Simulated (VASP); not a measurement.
Input of a VASP 6.6.1 run:

Contents of INCAR:

```
SYSTEM = Ba
PREC     = Accurate       ! precision mode
ENCUT    = 520            ! plane-wave cutoff, eV
EDIFF    = 1E-6           ! SCF threshold, eV
ISMEAR   = -1             ! smearing method
SIGMA    = 0.1            ! smearing width, eV
LREAL    = .FALSE.        ! projectors in reciprocal space
LASPH    = .TRUE.         ! aspherical terms in the spheres
NELM     = 150            ! most SCF steps
ALGO     = Normal         ! electronic algorithm
ISIF     = 2              ! what is computed and relaxed
LWAVE    = .FALSE.        ! write WAVECAR
LCHARG   = .FALSE.        ! write CHGCAR
LNONCOLLINEAR= .TRUE.         ! non-collinear magnetism
MAGMOM   = 0.354 0.354 0  ! initial moments
LORBIT   = 11             ! projections on sites
GGA      = RP             ! functional
IVDW     = 12             ! dispersion correction
NBANDS   = 21             ! bands
```

File KPOINTS:

```
Automatic mesh
0
G
  6 6 6
  0 0 0
```

File POSCAR:

```
Ba
1.0
   -2.5230998215      2.5230998215      2.5230998215
    2.5230998215     -2.5230998215      2.5230998215
    2.5230998215      2.5230998215     -2.5230998215
Ba
1
Direct
    0.0000000000      0.0000000000      0.0000000000
```

Potentials or basis: VASP PAW PBE potentials, release 64 (Ba_sv).

Command:

```console
$ cat potpaw_PBE.64/Ba_sv/POTCAR > POTCAR
$ mpirun -np 1 vasp_ncl > vasp.out
```

(1) Predict the net moment.

(2) What does it give for the band gap on the k mesh?

(3) Predict the dispersion energy per atom.

Results:

(1) 0.00 μB per cell.

(2) zero (bands 10 and 11 overlap by 0.66 eV).

(3) -1.233 eV.

Caveat: the cell stands under tension; spin-orbit coupling is left out, which moves the levels of the heavy elements.

Timing: the RPBE+D3(BJ) single point behind this took 1.8 min of wall time on one MPI rank of AMD EPYC 9R45 (Zen 5). The host was shared, so the time is rough.
